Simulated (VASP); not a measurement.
Input of a VASP 6.6.1 run:

Contents of INCAR:

```
SYSTEM = Sn
  PREC = Accurate
  ENCUT = 400
  EDIFF = 1E-8
  ISMEAR = -1
  SIGMA = 0.03
  LREAL = .FALSE.
  LASPH = .TRUE.
  NELM = 120
  ALGO = Normal
  ISIF = 2
  LWAVE = .FALSE.
  LCHARG = .FALSE.
  GGA = CA
  LEFG = .TRUE.
  NBANDS = 21
  GGA_COMPAT = .FALSE.
```

Contents of KPOINTS:

```
regular mesh
0
G
  9 9 9
  0 0 0
```

The input POSCAR:

```
Sn
1.0
    0.0000000000      3.3105120000      3.2456000000
    3.3105120000      0.0000000000      3.2456000000
    3.3105120000      3.3105120000      0.0000000000
Sn
2
Direct
    0.5000000000      0.5000000000      0.5000000000
    0.7500000000      0.7500000000      0.7500000000
```

Potentials or basis: VASP PAW LDA potentials, release 64 (Sn_d).

Launch:

```sh
$ cat potpaw_LDA.64/Sn_d/POTCAR > POTCAR
$ mpirun -np 1 vasp_std > vasp.out
```

**Question.** What does it give for the pressure?

**Answer.** -1.9 GPa.

**Question.** What does it give for the band gap on the k mesh?

**Answer.** Zero (bands 14 and 15 overlap by 0.21 eV).

Stress tensor (GPa, compression positive):
```
-2.09  0.00  0.00
 0.00 -2.09  0.00
 0.00  0.00 -1.54
```

Caveat: the cell differs from its parent crystal (equal xx and yy strain of +2 %); without QUAD_EFG the Cq values of the log hold for a quadrupole moment of 1 mb, not for the nuclei; spin-orbit coupling is left out, which moves the levels of the heavy elements.

Run time: the VASP run behind this (2 atoms in its input) took 1.7 min (wall time) on one MPI rank of Intel Xeon 8259CL. The host was shared, so the time is rough.
